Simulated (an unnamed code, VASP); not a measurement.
**Two plane-wave programs on Ca**

File INCAR:

```
SYSTEM = Ca
  PREC = Accurate
  ENCUT = 520
  EDIFF = 1E-7
  ISMEAR = -1
  SIGMA = 0.05
  LREAL = .FALSE.
  LASPH = .TRUE.
  NELM = 80
  ALGO = Normal
  ISIF = 2
  LWAVE = .FALSE.
  LCHARG = .TRUE.
  GGA = CA
  LELF = .TRUE.
  LVHAR = .TRUE.
  NBANDS = 17
```

File KPOINTS:

```
regular mesh
0
G
  12 12 6
  0 0 0
```

POSCAR

```
Ca
1.0
    3.4631138672      0.0000000000      0.0000000000
   -1.7315569336      2.9991445852      0.0000000000
    0.0000000000      0.0000000000      5.7464457788
Ca
2
Direct
    0.3333333333      0.6666666667      0.2500000000
    0.6666666667      0.3333333333      0.7500000000
```

Input for the unnamed code:

```yaml
crystal:
  lattice:
    - [3.4631138672, 0.0, 0.0]
    - [-1.7315569336, 2.9991445852, 0.0]
    - [0.0, 0.0, 5.7464457788]
  atoms:
    - { symbol: Ca, position: [0.3333333333, 0.6666666667, 0.25] }
    - { symbol: Ca, position: [0.6666666667, 0.3333333333, 0.75] }
kpoints:
  mp_grid: { grid: [12, 12, 6] }
scf:
  occupations: { method: fermi_dirac, width: 0.05 }
hamiltonian:
  xc: lda
  pseudopotentials: { kind: paw }
output:
  forces: true
  stress: true
  eigenvalues: true
  populations: true
```

Change from the starting cell: volume scaled by 0.78, PAW files.

Alike in both runs: task single point; functional LDA; k mesh 12 × 12 × 6; occupations fermi-dirac, width 0.05 eV; no spin polarisation.

|  | VASP | unnamed code |
| --- | --- | --- |
| version | VASP 6.6.1 | unnamed code |
| potentials or method | VASP PAW LDA potentials, release 64 (Ca_sv) | PAW with the unnamed code's default frozen-core files, scalar-relativistic |
| plane-wave cutoff (eV) | 520 | 420 |
| valence electrons in the cell | 20 | 20 |

|  | VASP | unnamed code | unnamed code less VASP |
| --- | --- | --- | --- |
| pressure (GPa) | 6.9 | 6.9 | -0.02 |

LDA's correlation is that of Perdew and Zunger in VASP and of Perdew and Wang (1992) in the unnamed code.

Time and hardware:

|  | unnamed code | VASP |
| --- | --- | --- |
| wall time | 3.8 s | not given |
| run on | 1 thread | 1 core |
| processor | Arm Neoverse V1 | Intel Xeon Platinum 8259CL (Skylake/Cascade Lake) |
| launch command | `dft run input.yaml --threads 1 --pin off --max-ram 2048MiB --backend cpu --events-out ev --progress --plain --runs-dir out` | `mpirun -np 1 vasp_std > vasp.out` |

Each run was timed once on a host shared with other jobs, which can slow it. A time includes anything else that the run computed. The unnamed code was a development build.
